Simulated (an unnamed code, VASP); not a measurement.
**TiO2: VASP beside the unnamed code**

INCAR

```
SYSTEM = TiO2
PREC = Accurate
ENCUT = 600
EDIFF = 1E-6
ISMEAR = -1
SIGMA = 0.05
LREAL = .False.
LASPH = .True.
NELM = 120
ALGO = Normal
ISIF = 2
LWAVE = .False.
LCHARG = .True.
GGA = PS
IVDW = 13
LELF = .True.
LVHAR = .True.
NBANDS = 60
GGA_COMPAT = .False.
```

File KPOINTS:

```
Automatic mesh
0
Gamma
  8 8 4
  0 0 0
```

File POSCAR:

```
TiO2
1.0
    6.0704105496     -1.8580131025      0.0000000000
    6.0704105496      1.8580131025      0.0000000000
   -1.9022644521      0.0000000000      6.2434298064
Ti O
4 8
Direct
    0.9000710000      0.9000710000      0.2896020000
    0.1952860000      0.1952860000      0.2837620000
    0.0999290000      0.0999290000      0.7103980000
    0.8047140000      0.8047140000      0.7162380000
    0.3619310000      0.3619310000      0.2933970000
    0.2634885000      0.2634885000      0.6525000000
    0.8671885000      0.8671885000      0.9952910000
    0.7365115000      0.7365115000      0.3475000000
    0.9416475000      0.9416475000      0.6300210000
    0.1328115000      0.1328115000      0.0047090000
    0.6380690000      0.6380690000      0.7066030000
    0.0583525000      0.0583525000      0.3699790000
```

Contents of input.yaml:

```yaml
crystal:
  lattice:
    - [6.0704105496, -1.8580131025, 0.0]
    - [6.0704105496, 1.8580131025, 0.0]
    - [-1.9022644521, 0.0, 6.2434298064]
  atoms:
    - { symbol: Ti, position: [0.900071, 0.900071, 0.289602] }
    - { symbol: Ti, position: [0.195286, 0.195286, 0.283762] }
    - { symbol: Ti, position: [0.099929, 0.099929, 0.710398] }
    - { symbol: Ti, position: [0.804714, 0.804714, 0.716238] }
    - { symbol: O, position: [0.361931, 0.361931, 0.293397] }
    - { symbol: O, position: [0.2634885, 0.2634885, 0.6525] }
    - { symbol: O, position: [0.8671885, 0.8671885, 0.995291] }
    - { symbol: O, position: [0.7365115, 0.7365115, 0.3475] }
    - { symbol: O, position: [0.9416475, 0.9416475, 0.630021] }
    - { symbol: O, position: [0.1328115, 0.1328115, 0.004709] }
    - { symbol: O, position: [0.638069, 0.638069, 0.706603] }
    - { symbol: O, position: [0.0583525, 0.0583525, 0.369979] }
hamiltonian:
  xc: pbesol
  pseudopotentials: { kind: paw }
  dispersion: d4
kpoints:
  mp_grid: { grid: [8, 8, 4] }
scf:
  occupations: { method: fermi_dirac, width: 0.05 }
output:
  forces: true
  stress: true
  eigenvalues: true
```

Alike in both runs: task single point; functional PBEsol; dispersion D4; k mesh 8 × 8 × 4; occupations fermi-dirac, width 0.05 eV; no spin polarisation.

|  | VASP | unnamed code |
| --- | --- | --- |
| version | VASP 6.6.1 | unnamed code |
| potentials or method | VASP PAW PBE potentials, release 64 (Ti_sv, O) | unnamed-code PAW |
| plane-wave cutoff (eV) | 600 | 420 |
| valence electrons in the cell | 96 | 96 |

```csv
,VASP,unnamed code,unnamed code less VASP
gap on the k mesh at the Fermi level (eV),2.84,2.86,+0.023
least direct gap on the mesh (eV),3.02,3.04,+0.022
pressure (GPa),0.1,-0.4,-0.47
"traceless stress, the component that is largest in VASP (GPa)",0.27,0.18,-0.092
rms of the force components (eV/Å),0.075,0.052,-0.0234
```

VASP's potentials were made for PBE, not for PBEsol. Atom by atom the forces differ by 0.026 eV/Å (rms over components).

Time and hardware:

- unnamed code: 20 s of wall time on 2 threads of an Arm Neoverse V2, started by `dft run input.yaml --threads 2 --pin off --max-ram 5120MiB --backend cpu --events-out ev --progress --plain --runs-dir out`.

Each run was timed once on a host shared with other jobs, which can slow it. A run may also have computed things that aren't shown. The unnamed code was a development build.
